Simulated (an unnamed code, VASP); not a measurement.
One calculation of Al, two programs

Contents of INCAR:

```
PREC = Accurate
ENCUT = 520
EDIFF = 1E-6
ISMEAR = 0
SIGMA = 0.1
LREAL = False
LASPH = True
NELM = 60
ALGO = Normal
ISIF = 2
LWAVE = False
LCHARG = False
GGA = PS
NBANDS = 30
```

Contents of KPOINTS:

```
Automatic mesh
0
Gamma
  21 21 4
```

The input POSCAR:

```
Al
1.0
    2.8394492406      0.0000000000      0.0000000000
   -1.4197246203      2.4590351751      0.0000000000
    0.0000000000      0.0000000000     27.7206091321
Al
12
Direct
    0.0000000000      0.0000000000      0.0000000000
    0.3333333333      0.6666666667      0.0839849601
    0.6666666667      0.3333333333      0.1669322061
    1.0000000000      1.0000000000      0.2500000000
    0.3333333333      0.6666666667      0.3330677939
    0.6666666667      0.3333333333      0.4160150399
    0.3333333333      0.6666666667      0.9160150399
    0.6666666667      0.3333333333      0.8330677939
    1.0000000000      1.0000000000      0.7500000000
    0.3333333333      0.6666666667      0.6669322061
    0.6666666667      0.3333333333      0.5839849601
    1.0000000000      1.0000000000      0.5000000000
```

Input for the unnamed code:

```yaml
crystal:
  lattice:
    - [2.8394492409, 0.0, 0.0]
    - [-1.4197246205, 2.4590351754, 0.0]
    - [0.0, 0.0, 27.7206091123]
  atoms:
    - { symbol: Al, position: [0.0, 0.0, 0.0] }
    - { symbol: Al, position: [0.3333333333, 0.6666666667, 0.0839849599] }
    - { symbol: Al, position: [0.6666666667, 0.3333333333, 0.1669322058] }
    - { symbol: Al, position: [0.0, 0.0, 0.25] }
    - { symbol: Al, position: [0.3333333333, 0.6666666667, 0.3330677942] }
    - { symbol: Al, position: [0.6666666667, 0.3333333333, 0.4160150401] }
    - { symbol: Al, position: [0.3333333333, 0.6666666667, 0.9160150401] }
    - { symbol: Al, position: [0.6666666667, 0.3333333333, 0.8330677942] }
    - { symbol: Al, position: [0.0, 0.0, 0.75] }
    - { symbol: Al, position: [0.3333333333, 0.6666666667, 0.6669322058] }
    - { symbol: Al, position: [0.6666666667, 0.3333333333, 0.5839849599] }
    - { symbol: Al, position: [0.0, 0.0, 0.5] }
basis:
  ecutwfc: 420
kpoints:
  mp_grid: { grid: [21, 21, 4] }
hamiltonian:
  xc: pbesol
scf:
  occupations: { method: gaussian, width: 0.1 }
output:
  forces: true
  stress: true
  eigenvalues: true
  write_density: true
  write_potential: true
  elf: true
  volumetric_format: npy
```

Alike in both runs: task single point; functional PBEsol; k mesh 21 × 21 × 4; occupations gaussian, width 0.1 eV; no spin polarisation.

|  | VASP | unnamed code |
| --- | --- | --- |
| version | VASP 6.6.1 | unnamed code |
| potentials or method | VASP PAW PBE potentials, release 64 (Al) | scalar-relativistic, plane waves, PAW |
| plane-wave cutoff (eV) | 520 | 420 |
| valence electrons in the cell | 36 | 36 |

VASP gave:

* gap on the k mesh at the Fermi level (eV): none
* pressure (GPa): 0.4
* traceless stress, the component that is largest in VASP (GPa): 0.36
* rms of the force components (eV/Å): 0.006

Task: Estimate the unnamed code's values.

Result: gap on the k mesh at the Fermi level (eV): none; pressure (GPa): 0.3; traceless stress, the component that is largest in VASP (GPa): 0.35; rms of the force components (eV/Å): 0.005.

VASP's potentials were made for PBE, not for PBEsol. Atom by atom the forces differ by 0.000 eV/Å (rms over components). A gap of «none» marks a metal or a gap that the smearing closes.

Time and hardware:

- unnamed code: 33 s of wall time on 2 threads of an Arm Neoverse V1, started by `dft run input.yaml --threads 2 --pin off --max-ram 5120MiB --backend cpu --events-out ev --progress --plain --runs-dir out`.

Each run was timed once on a shared host, so it is rough. A time includes anything else that the run computed. The unnamed code was a development build.
